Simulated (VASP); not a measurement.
# SrTiO3 (Pm-3m) in VASP: notebook, part 2 of 2

VASP 6.6.1.

## 3. Relaxation of cell and atoms, PBE

File INCAR:

```
SYSTEM = SrTiO3
ALGO = Normal ; EDIFF = 1E-6
EDIFFG = -0.01 ; ENCUT = 600
GGA = PE ; IBRION = 2
ISIF = 3 ; ISMEAR = 0
LASPH = .TRUE. ; LCHARG = .FALSE.
LREAL = .FALSE. ; LWAVE = .FALSE.
NELM = 60 ; NSW = 100
PREC = Accurate ; SIGMA = 0.02
```

File KPOINTS:

```
k-points
0
G
  8 8 8
  0 0 0
```

File POSCAR:

```
SrTiO3
1.0
    3.9348286333      0.0000000000      0.0000000000
    0.0000000000      3.9348286333      0.0000000000
    0.0000000000      0.0000000000      3.9348286333
Sr Ti O
1 1 3
Direct
    0.5000000000      0.5000000000      0.5000000000
    0.0000000000      0.0000000000      0.0000000000
    0.0000000000      0.0000000000      0.5000000000
    0.0000000000      0.5000000000      0.0000000000
    0.5000000000      0.0000000000      0.0000000000
```

Potentials or basis: VASP PAW PBE potentials, release 64 (Sr_sv, Ti_sv, O).

Run with:

```
$ cat potpaw_PBE.64/Sr_sv/POTCAR potpaw_PBE.64/Ti_sv/POTCAR potpaw_PBE.64/O/POTCAR > POTCAR
$ mpirun -np 1 vasp_std > vasp.out
```

OUTCAR:

```text
SYSTEM = SrTiO3
   EDIFF = 1E-6
   EDIFFG = -0.01
   ENCUT = 600
   GGA = PE
   IBRION = 2
   ISIF = 3
   ISMEAR = 0
   LASPH = .TRUE.
   LREAL = .FALSE.
   NELM = 60
   NSW = 100
   PREC = Accurate

 ion  position               nearest neighbor table
   1  0.500  0.500  0.500-   3 2.78   4 2.78   5 2.78   4 2.78   5 2.78   3 2.78   5 2.78   5 2.78
                             3 2.78   4 2.78   4 2.78   3 2.78   2 3.41   2 3.41   2 3.41   2 3.41
   2  0.000  0.000  0.000-   3 1.97   4 1.97   5 1.97   3 1.97   4 1.97   5 1.97   1 3.41   1 3.41
                             1 3.41   1 3.41   1 3.41   1 3.41   1 3.41   1 3.41
   3  0.000  0.000  0.500-   2 1.97   2 1.97   1 2.78   1 2.78   1 2.78   1 2.78
   4  0.000  0.500  0.000-   2 1.97   2 1.97   1 2.78   1 2.78   1 2.78   1 2.78
   5  0.500  0.000  0.000-   2 1.97   2 1.97   1 2.78   1 2.78   1 2.78   1 2.78

  LATTYP: Found a simple cubic cell.
 ALAT       =     3.9348286333

[... 272 lines left out ...]
  free energy    TOTEN  =       -40.10976194 eV

  energy without entropy =      -40.10976194  energy(sigma->0) =      -40.10976194

 E-fermi :   4.1553     XC(G=0): -11.1308

 val. band max:        3.9483838101   @ k =   0.5000   0.5000   0.5000
 cond. band min:       5.7555568044   @ k =   0.0000   0.0000   0.0000
 fundamental gap:      1.8071729943
 Fermi energy:         4.1553045996

 k-point     1 :       0.0000    0.0000    0.0000
  band No.  band energies     occupation
      1     -52.6244      2.00000
      2     -28.9233      2.00000
      3     -28.8542      2.00000
      4     -28.8542      2.00000
      5     -28.8542      2.00000
      6     -13.3832      2.00000
[... 637 lines left out ...]
     23       7.9513      0.00000
     24       9.4655      0.00000

 [... further k-points ...]

------------------------ aborting loop because EDIFF is reached ----------------------------------------

  FORCE on cell =-STRESS in cart. coord.  units (eV):
  Direction    XX          YY          ZZ          XY          YZ          ZX
  --------------------------------------------------------------------------------------
  -------------------------------------------------------------------------------------
  Total        0.0010512      0.0010512      0.0010512      0.0000000      0.0000000     -0.0000000
  in kB        0.0275408      0.0275408      0.0275408      0.0000000      0.0000000     -0.0000000
  external PRESSURE =       0.0275408 kB  Pullay stress =       0.0000000 kB
[... 20 lines left out ...]
  FREE ENERGIE OF THE ION-ELECTRON SYSTEM (eV)
  ---------------------------------------------------
  free  energy   TOTEN  =       -40.1097619450 eV

  energy  without entropy=      -40.1097619450  energy(sigma->0) =      -40.10976194

 reached required accuracy - stopping structural energy minimisation
```

OSZICAR:

```text
N       E                     dE             d eps       ncg     rms          rms(c)
DAV:   1     0.469805216172E+03    0.46981E+03   -0.23079E+04  1680   0.200E+03
DAV:   2     0.295116758245E+01   -0.46685E+03   -0.46016E+03  1968   0.515E+02
DAV:   3    -0.479146341968E+02   -0.50866E+02   -0.49772E+02  2016   0.158E+02
[... 30 lines left out ...]
DAV:   4    -0.401097086991E+02   -0.11947E-04   -0.56626E-04  2440   0.128E-01    0.584E-02
DAV:   5    -0.401097266497E+02   -0.17951E-04   -0.59969E-05  2728   0.763E-02    0.459E-02
DAV:   6    -0.401097473956E+02   -0.20746E-04   -0.27789E-05  2256   0.295E-02    0.242E-02
DAV:   7    -0.401097604183E+02   -0.13023E-04   -0.21802E-05  2976   0.276E-02    0.457E-03
DAV:   8    -0.401097615387E+02   -0.11204E-05   -0.10381E-06  1088   0.742E-03    0.143E-03
DAV:   9    -0.401097619450E+02   -0.40630E-06   -0.37565E-07   904   0.469E-03
   3 F= -.40109762E+02 E0= -.40109762E+02  d E =-.462184E-03
```

CONTCAR:

```text
SrTiO3
   1.00000000000000
     3.9397493181282681    0.0000000000000000    0.0000000000000000
    -0.0000000000000000    3.9397493181282681    0.0000000000000000
    -0.0000000000000000   -0.0000000000000000    3.9397493181282681
  Sr              Ti              O
     1     1     3
Direct
     0.5000000000000000    0.5000000000000000    0.5000000000000000
     0.0000000000000000    0.0000000000000000    0.0000000000000000
     0.0000000000000000    0.0000000000000000    0.5000000000000000
     0.0000000000000000    0.5000000000000000    0.0000000000000000
     0.5000000000000000    0.0000000000000000    0.0000000000000000

  0.00000000E+00  0.00000000E+00  0.00000000E+00
  0.00000000E+00  0.00000000E+00  0.00000000E+00
  0.00000000E+00  0.00000000E+00  0.00000000E+00
  0.00000000E+00  0.00000000E+00  0.00000000E+00
  0.00000000E+00  0.00000000E+00  0.00000000E+00
```

Wall time 46 s (1 thread of Intel Xeon 6975P-C (Granite Rapids), shared host); peak memory 0.23 GiB.

Results:

```yaml
Free_energy: -40.1098 eV
Relaxed_volume: 12.23 Å³/atom
Relaxed_cell: a = 3.940 Å, b = 3.940 Å, c = 3.940 Å, α = 90.00°, β = 90.00°, γ = 90.00°
Space_group_after_relaxing_to_0.1_Å: Pm-3m (No. 221)
Energy_gained_by_relaxing: 0.1 meV/atom
Ionic_steps: 3
Pressure_after_relaxing: 0.0 GPa
Band_gap_on_the_k_mesh: 1.81 eV (least direct gap 2.18 eV)
```

The path:
| step | energy change (eV) | largest force (eV/Å) | pressure (GPa) | volume (Å³) |
| --- | --- | --- | --- | --- |
| 1 | 0.0000 | 0.0000 | 0.66 | 60.92 |
| 2 | -0.0001 | 0.0000 | -0.56 | 61.36 |
| 3 | -0.0005 | 0.0000 | 0.00 | 61.15 |

Final structure:
```
Sr Ti O
1.0
     3.93975    0.00000    0.00000
     0.00000    3.93975    0.00000
     0.00000    0.00000    3.93975
Sr Ti O
1 1 3
Direct
  0.50000 0.50000 0.50000
  0.00000 0.00000 0.00000
  0.00000 0.00000 0.50000
  0.00000 0.50000 0.00000
  0.50000 0.00000 0.00000
```
